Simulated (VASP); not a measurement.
Input of a VASP 6.6.1 run:

File POSCAR:

```
BN
1.0
    2.6560971858      0.0000000000      0.0000000000
   -1.3280485929      2.3002476378      0.0000000000
    0.0000000000      0.0000000000      4.3959292000
B N
2 2
Direct
    0.6666666667      0.3333333333      0.9997240000
    0.3333333333      0.6666666667      0.4997240000
    0.6666666667      0.3333333333      0.6252760000
    0.3333333333      0.6666666667      0.1252760000
```

File INCAR.step1:

```
SYSTEM = BN
ALGO = Normal ; EDIFF = 1E-5
ENCUT = 660 ; GGA = PE
GGA_COMPAT = .False. ; ISMEAR = 0
LASPH = .True. ; LCHARG = .False.
LREAL = .False. ; LWAVE = .True.
NBANDS = 16 ; NELM = 120
PREC = Accurate ; SIGMA = 0.05
```

File INCAR.step2:

```
SYSTEM = BN
ALGO = Normal ; EDIFF = 1E-6
ENCUT = 660 ; GGA_COMPAT = .False.
ISIF = 2 ; ISMEAR = 0
ISTART = 1 ; LASPH = .True.
LCHARG = .False. ; LMIXTAU = .True.
LREAL = .False. ; LWAVE = .False.
METAGGA = R2SCAN ; NBANDS = 16
NELM = 120 ; PREC = Accurate
SIGMA = 0.05
```

Contents of KPOINTS:

```
k-points
0
Gamma
  12 12 6
  0 0 0
```

Potentials or basis: VASP PAW PBE potentials, release 64 (B, N).

The run is started by

```sh
$ cat potpaw_PBE.64/B/POTCAR potpaw_PBE.64/N/POTCAR > POTCAR
$ cp INCAR.step1 INCAR
$ mpirun -np 1 vasp_std > vasp.out
$ cp INCAR.step2 INCAR
$ mpirun -np 1 vasp_std > vasp.out
```

(1) Estimate the band gap on the k mesh.

(2) Estimate the pressure.

Results:

(1) 5.84 eV (least direct gap 8.24 eV).

(2) -39.3 GPa.

Caveat: the cell differs from its parent crystal (strain +0.040 along x and y, +0.040 along z); the cell stands under tension; the PAW data sets were made with another functional, which shifts forces and pressure a little.

Timing: the r2SCAN single point behind this (4 atoms in its input) needed 2 min of wall time on one MPI rank of Intel Xeon 8481C. The host was shared, so the time is rough.
